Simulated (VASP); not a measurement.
# Y (I4/mmm) in VASP: a series of runs

Runs on Y. Level: PBEsol. Tasks: single point.

All numbers are computed with VASP 6.6.1; they aren't measurements. Logs are shortened: lines on timing, memory, paths and dates and some standing lists are left out, and cuts for length are marked.

### 1 The cell of the first run

Symmetry: I4/mmm, No. 139, tetragonal system. Conventional cell: a = 3.514 Å, b = 3.514 Å, c = 4.597 Å, α = 90.00°, β = 90.00°, γ = 90.00°. Within 4.6 Å of Y (site symmetry 4/mmm) lie 14 Y at 3.39 to 4.60 Å.

### 2 Single point, PBEsol (strain -0.0750 x Voigt [0, 0, 1, 0, 0, 0])

INCAR

```
ALGO = Fast
EDIFF = 1E-6
ENCUT = 520
GGA = PS
ISIF = 2
ISMEAR = 0
LASPH = True
LCHARG = False
LREAL = False
LWAVE = False
NBANDS = 12
NELM = 80
PREC = Accurate
SIGMA = 0.15
```

KPOINTS

```
k-points
0
Gamma
  16 16 16
```

POSCAR

```
Y
1.0
    0.0000000000      2.4850000000      2.2986250000
    2.4850000000      0.0000000000      2.2986250000
    2.4850000000      2.4850000000      0.0000000000
Y
1
Direct
    0.0000000000      0.0000000000      0.0000000000
```

Potentials or basis: VASP PAW PBE potentials, release 64 (Y_sv).

Command:

```console
$ cat potpaw_PBE.64/Y_sv/POTCAR > POTCAR
$ mpirun -np 1 vasp_std > vasp.out
```

OUTCAR:

```text
EDIFF = 1E-6
   ENCUT = 520
   GGA = PS
   ISIF = 2
   ISMEAR = 0
   LASPH = True
   LREAL = False
   NELM = 80
   PREC = Accurate

 ion  position               nearest neighbor table
   1  0.000  0.000  0.000-

  LATTYP: Found a body centered tetragonal cell.
 ALAT       =     3.5143207025
 C/A-ratio  =     1.3081475452

  Lattice vectors:

 A1 = (   0.0000000000,  -2.4850000000,  -2.2986250000)
 A2 = (   0.0000000000,   2.4850000000,  -2.2986250000)
 A3 = (   2.4850000000,   0.0000000000,   2.2986250000)

Analysis of symmetry for initial positions (statically):
=====================================================================
 Subroutine PRICEL returns:
 Original cell was already a primitive cell.

 Routine SETGRP: Setting up the symmetry group for a
 body centered tetragonal supercell.

 Subroutine GETGRP returns: Found 16 space group operations
 (whereof 16 operations were pure point group operations)
 out of a pool of 16 trial point group operations.

The static configuration has the point symmetry D_4h.

Analysis of symmetry for dynamics (positions and initial velocities):
=====================================================================
 Subroutine PRICEL returns:
 Original cell was already a primitive cell.

 Routine SETGRP: Setting up the symmetry group for a
 body centered tetragonal supercell.

 Subroutine GETGRP returns: Found 16 space group operations
 (whereof 16 operations were pure point group operations)
 out of a pool of 16 trial point group operations.

The dynamic configuration has the point symmetry D_4h.

 Subroutine INISYM returns: Found 16 space group operations
 (whereof 16 operations are pure point group operations),
 and found     1 'primitive' translations

----------------------------------------------------------------------------------------

                                     Primitive cell

  volume of cell :      28.3891

  direct lattice vectors                    reciprocal lattice vectors
     0.000000000  2.485000000  2.298625000    -0.201207243  0.201207243  0.217521344
     2.485000000  0.000000000  2.298625000     0.201207243 -0.201207243  0.217521344
     2.485000000  2.485000000  0.000000000     0.201207243  0.201207243 -0.217521344

  length of vectors
     3.385099982  3.385099982  3.514320702     0.358167900  0.358167900  0.358167900

  position of ions in fractional coordinates (direct lattice)
     0.000000000  0.000000000  0.000000000

  ion indices of the primitive-cell ions
   primitive index   ion index
                 1           1

----------------------------------------------------------------------------------------

 KPOINTS: k-points

Automatic generation of k-mesh.
 Grid dimensions read from file:
 generate k-points for:   16   16   16

 Generating k-lattice:

  Cartesian coordinates                     Fractional coordinates (reciprocal lattice)
    -0.012575453  0.012575453  0.013595084     0.062500000  0.000000000  0.000000000
     0.012575453 -0.012575453  0.013595084     0.000000000  0.062500000  0.000000000
     0.012575453  0.012575453 -0.013595084     0.000000000  0.000000000  0.062500000

  Length of vectors
     0.022385494  0.022385494  0.022385494

  Shift w.r.t. Gamma in fractional coordinates (k-lattice)
     0.000000000  0.000000000  0.000000000

 Subroutine IBZKPT returns following result:
 ===========================================

 Found    349 irreducible k-points:

 Following reciprocal coordinates:
            Coordinates               Weight
  0.000000  0.000000  0.000000      1.000000
  0.062500  0.000000  0.000000      8.000000
  0.125000  0.000000  0.000000      8.000000
  0.187500  0.000000  0.000000      8.000000
  0.250000  0.000000  0.000000      8.000000
  0.312500  0.000000  0.000000      8.000000
[... 16 lines left out ...]
 -0.125000  0.062500  0.000000      8.000000
 -0.062500  0.062500  0.000000      4.000000
 [... further k-points ...]
   k-points           NKPTS =    349   k-points in BZ     NKDIM =    349   number of bands    NBANDS=     12
   number of dos      NEDOS =    301   number of ions     NIONS =      1
   total plane-waves  NPLWV =  21952
   dimension x,y,z NGX =    28 NGY =   28 NGZ =   28
   dimension x,y,z NGXF=    56 NGYF=   56 NGZF=   56
   ions per type =               1
   NGX,Y,Z   is equivalent  to a cutoff of  13.75, 13.75, 13.25 a.u.
   NGXF,Y,Z  is equivalent  to a cutoff of  27.50, 27.50, 26.49 a.u.
 SYSTEM =  unknown system
   PREC   = accura    normal or accurate (medium, high low for compatibility)
   ISTART =      0    job   : 0-new  1-cont  2-samecut
   ICHARG =      2    charge: 1-file 2-atom 10-const
   ISPIN  =      1    spin polarized calculation?
   LNONCOLLINEAR =      F non collinear calculations
   LSORBIT =      F    spin-orbit coupling
   LASPH  =      T    aspherical Exc in radial PAW
   ENCUT  =  520.0 eV  38.22 Ry    6.18 a.u.   6.29  6.29  6.53*2*pi/ulx,y,z
   NELM   =     80;   NELMIN=  2; NELMDL= -5     # of ELM steps
   EDIFF  = 0.1E-05   stopping-criterion for ELM
   LREAL  =      F    real-space projection
   EDIFFG = 0.1E-04   stopping-criterion for IOM
   NSW    =      0    number of steps for IOM
   IBRION =     -1    ionic relax: 0-MD 1-quasi-New 2-CG
   NFREE  =      0    steps in history (QN), initial steepest desc. (CG)
   ISIF   =      2    stress and relaxation
   ISYM   =      2    0-nonsym 1-usesym 2-fastsym
   POTIM  = 0.5000    time-step for ionic-motion
   TEBEG  =    0.0;   TEEND  =   0.0 temperature during run
   PSTRESS=    0.0 pullay stress
   NELECT =      11.0000    total number of electrons
   NUPDOWN=      -1.0000    fix difference up-down
   EMIN   =  10.00;   EMAX   =-10.00  energy-range for DOS
   EFERMI =   0.00;   METHOD = LEGACY
   ISMEAR =     0;   SIGMA  =   0.15  broadening in eV -4-tet -1-fermi 0-gaus
   EFERMI_NEDOS =   21; number of points for ismear=-14 and -15
   IALGO  =     68    algorithm
   IMIX   =      4    mixing-type and parameters
     AMIX     =   0.40;   BMIX     =  1.00
     AMIX_MAG =   1.60;   BMIX_MAG =  1.00
  volume/ion in A,a.u.               =      28.39       191.58
  Fermi-wavevector in a.u.,A,eV,Ry     =   1.193499  2.255386 19.380684  1.424440
  Thomas-Fermi vector in A             =   2.329512
   LORBIT       =      0    0 simple, 1 ext, 2 COOP (PROOUT), +10 PAW based schemes
   GGA     = PS    functional components
   LHFCALC =     F    Hartree Fock is set to
   AEXX    =    0.0000 exact exchange contribution
   IVDW    =     0    specifies the selected vdW correction
   LEPSILON=     F    determine dielectric tensor
   LRPA    =     F    only Hartree local field effects (RPA)
 non-spin polarized calculation
 RMM-DIIS sequential band-by-band and
 Gauss-broadening in eV      SIGMA  =   0.15
  energy-cutoff  :      520.00
  volume of cell :       28.39
 maximum number of plane-waves:       789
 NGX is ok and might be reduce to    28

 number of electron      11.0000000 magnetization

 Free energy of the ion-electron system (eV)
  ---------------------------------------------------
  ext. energy  EPLUGINS =         0.00000000
  ---------------------------------------------------
  free energy    TOTEN  =        -6.77315134 eV

  energy without entropy =       -6.75849062  energy(sigma->0) =       -6.76582098

 E-fermi :   3.6644     XC(G=0): -10.1182

 val. band max:        3.6572429012   @ k =   0.4375   0.2500   0.1250
 cond. band min:       3.6696274444   @ k =  -0.1875   0.1250   0.3125
 fundamental gap:      0.0123845431
 Fermi energy:         3.6644301582

 k-point     1 :       0.0000    0.0000    0.0000
  band No.  band energies     occupation
      1     -38.6167      2.00000
      2     -18.2026      2.00000
      3     -18.2026      2.00000
      4     -18.1952      2.00000
      5      -1.2873      2.00000
      6       5.3935      0.00000
      7       5.3935      0.00000
      8       6.0663      0.00000
      9       7.4060      0.00000
     10       8.3800      0.00000
     11      13.1130      0.00000
     12      16.1462      0.00000

 k-point     2 :       0.0625    0.0000    0.0000
  band No.  band energies     occupation
      1     -38.6122      2.00000
      2     -18.2370      2.00000
      3     -18.2088      2.00000
      4     -18.2003      2.00000
      5      -1.1720      2.00000
      6       5.3332      0.00000
      7       5.4439      0.00000
      8       6.0472      0.00000
      9       7.3598      0.00000
     10       8.2965      0.00000
     11      13.3814      0.00000
     12      15.9863      0.00000

 k-point     3 :       0.1250    0.0000    0.0000
  band No.  band energies     occupation
      1     -38.5994      2.00000
      2     -18.3405      2.00000
      3     -18.2264      2.00000
      4     -18.2081      2.00000
      5      -0.8404      2.00000
      6       5.0992      0.00000
      7       5.5551      0.00000
      8       6.0916      0.00000
      9       7.2892      0.00000
     10       8.1054      0.00000
     11      14.0349      0.00000
     12      15.4187      0.00000
[... 286 lines left out ...]
 k-point    23 :      -0.1250    0.0625    0.0000
  band No.  band energies     occupation
      1     -38.5914      2.00000
      2     -18.3839      2.00000
      3     -18.2447      2.00000
      4     -18.2282      2.00000
      5      -0.6210      2.00000
      6       4.8909      0.00000
      7       5.6783      0.00000
      8       6.2029      0.00000
      9       6.9785      0.00000
     10       8.1803      0.00000
     11      14.4490      0.00000
     12      15.3920      0.00000

 k-point    24 :      -0.0625    0.0625    0.0000
  band No.  band energies     occupation
      1     -38.6057      2.00000
      2     -18.2785      2.00000
      3     -18.2219      2.00000
      4     -18.2125      2.00000
      5      -0.9996      2.00000
      6       5.1460      0.00000
      7       5.5284      0.00000
      8       6.1727      0.00000
      9       7.1605      0.00000
     10       8.2514      0.00000
     11      13.7491      0.00000
     12      15.7197      0.00000

 [... further k-points ...]

------------------------ aborting loop because EDIFF is reached ----------------------------------------

  FORCE on cell =-STRESS in cart. coord.  units (eV):
  Direction    XX          YY          ZZ          XY          YZ          ZX
  --------------------------------------------------------------------------------------
  -------------------------------------------------------------------------------------
  Total        0.5297497      0.5297497      0.9330409      0.0000000     -0.0000000     -0.0000000
  in kB       29.8971930     29.8971930     52.6575141      0.0000000     -0.0000000     -0.0000000
  external PRESSURE =      37.4839667 kB  Pullay stress =       0.0000000 kB

 VOLUME and BASIS-vectors are now :
 -----------------------------------------------------------------------------
  energy-cutoff  :      520.00
  volume of cell :       28.39
      direct lattice vectors                 reciprocal lattice vectors
     0.000000000  2.485000000  2.298625000    -0.201207243  0.201207243  0.217521344
     2.485000000  0.000000000  2.298625000     0.201207243 -0.201207243  0.217521344
     2.485000000  2.485000000  0.000000000     0.201207243  0.201207243 -0.217521344

 POSITION                                       TOTAL-FORCE (eV/Angst)
 -----------------------------------------------------------------------------------
      0.00000      0.00000      0.00000         0.000000      0.000000      0.000000
 -----------------------------------------------------------------------------------
    total drift:                               -0.000000     -0.000000     -0.000000

  FREE ENERGIE OF THE ION-ELECTRON SYSTEM (eV)
  ---------------------------------------------------
  free  energy   TOTEN  =        -6.7731513406 eV

  energy  without entropy=       -6.7584906244  energy(sigma->0) =       -6.76582098
```

Run time: 2.6 min. Hardware: 1 thread of Intel Xeon 8481C, shared host; peak memory 0.28 GiB.

What came out:

```yaml
Free_energy: -6.7732 eV
Pressure: 3.7 GPa
Band_gap_on_the_k_mesh: zero (an odd number of electrons rules out a gap without spin polarisation)
```

Levels at points of the mesh, in eV from the Fermi level:
| k point | band 4 | band 5 | band 6 | band 7 | band 8 | band 9 |
| --- | --- | --- | --- | --- | --- | --- |
| (0.00, 0.00, 0.00) | -21.86 | -4.95 | 1.73 | 1.73 | 2.40 | 3.74 |
| (0.50, 0.00, 0.00) | -21.93 | -2.17 | 1.11 | 1.29 | 2.17 | 5.76 |
| (0.50, 0.50, 0.00) | -22.25 | -2.04 | -1.30 | 3.51 | 6.02 | 6.54 |
| (0.50, 0.00, 0.50) | -22.08 | -2.11 | -1.04 | 2.42 | 5.95 | 6.15 |

Caveat: the cell differs from its parent crystal (strain -0.0750 x Voigt [0, 0, 1, 0, 0, 0]); the cell stands under pressure; the PAW data sets were made with another functional, which shifts forces and pressure a little.

### 3 Single point, PBEsol (strain -0.0375 x Voigt [0, 0, 1, 0, 0, 0])

INCAR

```
SYSTEM = Y
  ALGO = Normal
  EDIFF = 1E-6
  ENCUT = 520
  GGA = PS
  ISIF = 2
  ISMEAR = 0
  LASPH = .TRUE.
  LCHARG = .FALSE.
  LREAL = .FALSE.
  LWAVE = .FALSE.
  NBANDS = 12
  NELM = 60
  PREC = Accurate
  SIGMA = 0.15
```

KPOINTS

```
k-points
0
G
  16 16 16
  0 0 0
```

POSCAR

```
Y
1.0
    0.0000000000      2.4850000000      2.3918125000
    2.4850000000      0.0000000000      2.3918125000
    2.4850000000      2.4850000000      0.0000000000
Y
1
Direct
    0.0000000000      0.0000000000      0.0000000000
```

Potentials or basis: VASP PAW PBE potentials, release 64 (Y_sv).

Command:

```console
$ cat potpaw_PBE.64/Y_sv/POTCAR > POTCAR
$ mpirun -np 1 vasp_std > vasp.out
```

OUTCAR:

```text
SYSTEM = Y
   EDIFF = 1E-6
   ENCUT = 520
   GGA = PS
   ISIF = 2
   ISMEAR = 0
   LASPH = .TRUE.
   LREAL = .FALSE.
   NELM = 60
   PREC = Accurate

 ion  position               nearest neighbor table
   1  0.000  0.000  0.000-

  LATTYP: Found a body centered tetragonal cell.
 ALAT       =     3.5143207025
 C/A-ratio  =     1.3611805538

  Lattice vectors:

 A1 = (   0.0000000000,  -2.4850000000,  -2.3918125000)
 A2 = (   0.0000000000,   2.4850000000,  -2.3918125000)
 A3 = (   2.4850000000,   0.0000000000,   2.3918125000)

Analysis of symmetry for initial positions (statically):
=====================================================================
 Subroutine PRICEL returns:
 Original cell was already a primitive cell.

 Routine SETGRP: Setting up the symmetry group for a
 body centered tetragonal supercell.

 Subroutine GETGRP returns: Found 16 space group operations
 (whereof 16 operations were pure point group operations)
 out of a pool of 16 trial point group operations.

The static configuration has the point symmetry D_4h.

Analysis of symmetry for dynamics (positions and initial velocities):
=====================================================================
[... 170 lines left out ...]
      5      -1.4474      2.00000
      6       5.2369      0.00000
      7       5.2369      0.00000
      8       5.5655      0.00000
      9       7.3466      0.00000
     10       7.8294      0.00000
     11      12.7388      0.00000
     12      16.0010      0.00000
[... 331 lines left out ...]
 k-point    24 :      -0.0625    0.0625    0.0000
  band No.  band energies     occupation
      1     -38.8922      2.00000
      2     -18.6040      2.00000
      3     -18.5521      2.00000
      4     -18.5395      2.00000
      5      -1.1657      2.00000
      6       4.9603      0.00000
      7       5.3685      0.00000
      8       5.6875      0.00000
      9       7.0870      0.00000
     10       7.7626      0.00000
     11      13.3707      0.00000
     12      15.3196      0.00000

 [... further k-points ...]

------------------------ aborting loop because EDIFF is reached ----------------------------------------

  FORCE on cell =-STRESS in cart. coord.  units (eV):
  Direction    XX          YY          ZZ          XY          YZ          ZX
  --------------------------------------------------------------------------------------
  -------------------------------------------------------------------------------------
  Total        0.2537114      0.2537114      0.4627978      0.0000000      0.0000000      0.0000000
  in kB       13.7607060     13.7607060     25.1010555      0.0000000      0.0000000      0.0000000
  external PRESSURE =      17.5408225 kB  Pullay stress =       0.0000000 kB

 VOLUME and BASIS-vectors are now :
 -----------------------------------------------------------------------------
  energy-cutoff  :      520.00
  volume of cell :       29.54
      direct lattice vectors                 reciprocal lattice vectors
     0.000000000  2.485000000  2.391812500    -0.201207243  0.201207243  0.209046487
     2.485000000  0.000000000  2.391812500     0.201207243 -0.201207243  0.209046487
     2.485000000  2.485000000  0.000000000     0.201207243  0.201207243 -0.209046487

 POSITION                                       TOTAL-FORCE (eV/Angst)
 -----------------------------------------------------------------------------------
      0.00000      0.00000      0.00000        -0.000000     -0.000000      0.000000
 -----------------------------------------------------------------------------------
    total drift:                               -0.000000     -0.000000     -0.000000

  FREE ENERGIE OF THE ION-ELECTRON SYSTEM (eV)
  ---------------------------------------------------
  free  energy   TOTEN  =        -6.8010856137 eV

  energy  without entropy=       -6.7860917663  energy(sigma->0) =       -6.79358869
```

OSZICAR:

```text
N       E                     dE             d eps       ncg     rms          rms(c)
DAV:   1     0.252108926104E+02    0.25211E+02   -0.55942E+03  8392   0.841E+02
DAV:   2    -0.563835967099E+01   -0.30849E+02   -0.29988E+02 10072   0.168E+02
DAV:   3    -0.695281108308E+01   -0.13145E+01   -0.12950E+01 11784   0.224E+01
DAV:   4    -0.698455677222E+01   -0.31746E-01   -0.31725E-01  9564   0.337E+00
DAV:   5    -0.698517060443E+01   -0.61383E-03   -0.61381E-03 10816   0.358E-01    0.235E+01
DAV:   6    -0.682784226015E+01    0.15733E+00   -0.19868E-01  9124   0.295E+00    0.144E+01
DAV:   7    -0.680498756945E+01    0.22855E-01   -0.27941E-01 10192   0.351E+00    0.130E+00
DAV:   8    -0.680119717666E+01    0.37904E-02   -0.32859E-02  9640   0.143E+00    0.251E-01
DAV:   9    -0.680109393840E+01    0.10324E-03   -0.72528E-04 10372   0.218E-01    0.681E-02
DAV:  10    -0.680108508183E+01    0.88566E-05   -0.79759E-05  9532   0.804E-02    0.226E-02
DAV:  11    -0.680108657339E+01   -0.14916E-05   -0.91864E-06  9824   0.246E-02    0.191E-02
DAV:  12    -0.680108561370E+01    0.95970E-06   -0.16476E-06  8952   0.110E-02
   1 F= -.68010856E+01 E0= -.67935887E+01  d E =-.149938E-01
```

stdout:

```text
POSCAR found type information on POSCAR Y
 POSCAR found :  1 types and       1 ions
 scaLAPACK will be used
 -----------------------------------------------------------------------------
|                                                                             |
|                                                                             |
|     You enforced a specific xc type in the INCAR file but a different       |
|     I HOPE YOU KNOW WHAT YOU ARE DOING!                                     |
|                                                                             |
 -----------------------------------------------------------------------------

 LDA part: xc-table for (Slater+PW92), standard interpolation
 POSCAR, INCAR and KPOINTS ok, starting setup
 FFT: planning ... GRIDC
 FFT: planning ... GRID_SOFT
 FFT: planning ... GRID
 WAVECAR not read
 entering main loop
```

Run time: 1.8 min. Hardware: 1 thread of Intel Xeon 8481C, shared host; peak memory 0.29 GiB.

What came out:

```yaml
Free_energy: -6.8011 eV
Pressure: 1.8 GPa
Band_gap_on_the_k_mesh: zero (an odd number of electrons rules out a gap without spin polarisation)
```

Stress tensor (GPa, compression positive):
```
1.38 0.00 0.00
0.00 1.38 0.00
0.00 0.00 2.51
```

Levels at points of the mesh, in eV from the Fermi level:
```tsv
k point	band 2	band 3	band 4	band 5	band 6	band 7	band 8	band 9
(0.00, 0.00, 0.00)	-21.99	-21.99	-21.99	-4.91	1.78	1.78	2.11	3.89
(0.50, 0.00, 0.00)	-22.78	-22.11	-22.07	-2.11	0.95	1.48	1.89	5.68
(0.50, 0.50, 0.00)	-22.72	-22.30	-22.30	-1.96	-1.13	2.89	5.80	6.29
(0.50, 0.00, 0.50)	-22.73	-22.28	-22.23	-2.00	-1.02	2.38	5.80	6.10
```

Caveat: the cell differs from its parent crystal (strain -0.0375 x Voigt [0, 0, 1, 0, 0, 0]); the PAW data sets were made with another functional, which shifts forces and pressure a little.

(Part 1 of 2 ends here.)
